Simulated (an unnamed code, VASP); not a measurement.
Two plane-wave programs on Mo

```
CELL_PARAMETERS angstrom
0.00000 2.01500 1.95455
2.01500 0.00000 1.95455
2.01500 2.01500 0.00000
ATOMIC_POSITIONS crystal
Mo 0.00000 0.00000 0.00000
```

Change from the starting cell: strain +0.000 along x and y, -0.030 along z, atoms carried along.

Alike in both runs: task single point; functional LDA; k mesh 20 × 20 × 20; occupations gaussian, width 0.15 eV; no spin polarisation.

```csv
,VASP,unnamed code
version,VASP 6.6.1,unnamed code
potentials or method,"VASP PAW LDA potentials, release 64 (Mo_sv)","scalar-relativistic, plane waves, PAW"
plane-wave cutoff (eV),520,420
valence electrons in the cell,14,14
```

```csv
,VASP,unnamed code,unnamed code less VASP
gap on the k mesh at the Fermi level (eV),none,none,-
pressure (GPa),-8.9,-9.9,-0.96
"traceless stress, the component that is largest in VASP (GPa)",-4.29,-4.32,-0.038
```

LDA's correlation is that of Perdew and Zunger in VASP and of Perdew and Wang (1992) in the unnamed code. A gap of «none» marks a metal or a gap that the smearing closes.
